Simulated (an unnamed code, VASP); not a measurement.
One calculation of YMn3, two programs

Contents of POSCAR:

```
YMn3
1.0
    4.1069131494      0.0000000000      0.0000000000
    0.0000000000      4.1069131494      0.0000000000
    0.0000000000      0.0000000000      4.1069131494
Y Mn
1 3
Direct
    0.0000000000      0.0000000000      0.0000000000
    0.0000000000      0.5000000000      0.5000000000
    0.5000000000      0.5000000000      0.0000000000
    0.5000000000      0.0000000000      0.5000000000
```

The input INCAR.step1:

```
SYSTEM = YMn3
PREC     = Accurate       ! precision mode
ENCUT    = 520            ! plane-wave cutoff, eV
ISMEAR   = 0              ! smearing method
SIGMA    = 0.05           ! smearing width, eV
LREAL    = .FALSE.        ! projectors in reciprocal space
LASPH    = .TRUE.         ! aspherical terms in the spheres
NELM     = 150            ! most SCF steps
ISPIN    = 2              ! spin polarisation
MAGMOM   = 0 3.5 3.5 3.5  ! initial moments
LMAXMIX  = 4              ! l up to which the mixer works
NBANDS   = 37             ! bands
GGA      = PE             ! functional
ALGO     = Normal         ! electronic algorithm
EDIFF    = 1E-4           ! SCF threshold, eV
LWAVE    = .TRUE.         ! write WAVECAR
LCHARG   = .FALSE.        ! write CHGCAR
```

INCAR.step2

```
SYSTEM = YMn3
PREC     = Accurate       ! precision mode
ENCUT    = 520            ! plane-wave cutoff, eV
EDIFF    = 1E-7           ! SCF threshold, eV
ISMEAR   = 0              ! smearing method
SIGMA    = 0.05           ! smearing width, eV
LREAL    = .FALSE.        ! projectors in reciprocal space
LASPH    = .TRUE.         ! aspherical terms in the spheres
NELM     = 150            ! most SCF steps
ALGO     = Normal         ! electronic algorithm
ISIF     = 2              ! what is computed and relaxed
LWAVE    = .FALSE.        ! write WAVECAR
LCHARG   = .TRUE.         ! write CHGCAR
ISPIN    = 2              ! spin polarisation
MAGMOM   = 0 3.5 3.5 3.5  ! initial moments
LORBIT   = 11             ! projections on sites
LMAXMIX  = 4              ! l up to which the mixer works
METAGGA  = R2SCAN         ! meta-GGA
LMIXTAU  = .TRUE.       
LELF     = .TRUE.         ! ELF
LVHAR    = .TRUE.       
NBANDS   = 37             ! bands
ISTART   = 1
```

File KPOINTS:

```
Automatic mesh
0
G
  8 8 8
  0 0 0
```

Input for the unnamed code:

```yaml
crystal:
  lattice:
    - [4.1069131494, 0.0, 0.0]
    - [0.0, 4.1069131494, 0.0]
    - [0.0, 0.0, 4.1069131494]
  atoms:
    - { symbol: "Y", position: [0.0, 0.0, 0.0] }
    - { symbol: Mn, position: [0.0, 0.5, 0.5], spin: 3.5 }
    - { symbol: Mn, position: [0.5, 0.5, 0.0], spin: 3.5 }
    - { symbol: Mn, position: [0.5, 0.0, 0.5], spin: 3.5 }
basis:
  ecutwfc: 500
  ecutrho_ratio: 4
kpoints:
  mp_grid: { grid: [8, 8, 8] }
hamiltonian:
  xc: r2scan
scf:
  occupations: { method: gaussian, width: 0.05 }
output:
  forces: true
  stress: true
  eigenvalues: true
  populations: true
  write_density: true
  write_potential: true
  elf: true
  volumetric_format: npy
magnetization:
  spin_polarized: true
```

Alike in both runs: task single point; functional r2SCAN; k mesh 8 × 8 × 8; occupations gaussian, width 0.05 eV; collinear spin.

|  | VASP | unnamed code |
| --- | --- | --- |
| version | VASP 6.6.1 | unnamed code |
| potentials or method | VASP PAW PBE potentials, release 64 (Y_sv, Mn_pv) | scalar-relativistic, plane waves, PAW |
| plane-wave cutoff (eV) | 520 | 500 |
| valence electrons in the cell | 50 | 56 |

VASP gave:

* gap on the k mesh at the Fermi level (eV): none
* pressure (GPa): 2.6
* net moment per atom (μB): 2.47
* size of the moment on the site where the two differ most (μB): 0.54

Task: Estimate the unnamed code's values.

Result: gap on the k mesh at the Fermi level (eV): none; pressure (GPa): 2.5; net moment per atom (μB): 2.47; size of the moment on the site where the two differ most (μB): 0.34.

VASP's potentials were made for PBE, not for r2SCAN. Site moments also hang on the region over which each program counts them. A gap of «none» marks a metal or a gap that the smearing closes. The functional is the same, so the differences come from potentials, cutoffs and numerics. VASP's potentials hold 50 valence electrons a cell and the unnamed code's 56, so a difference there can come from the potentials and not from the codes. The unnamed code's warnings: stability check not made.

Run times:

|  | unnamed code | VASP |
| --- | --- | --- |
| wall time | 47 s | not given |
| run on | 2 threads | 1 core |
| processor | Arm Neoverse N1 | Intel Xeon Platinum 8259CL (Skylake/Cascade Lake) |
| launch command | `dft run input.yaml --threads 2 --pin off --max-ram 2662MiB --backend cpu --events-out ev --progress --plain --runs-dir out` | `mpirun -np 1 vasp_std > vasp.out` |

Each run was timed once on a shared host, so it is rough. A time includes anything else that the run computed. The unnamed code was a development build. These times show the scale of the cost.
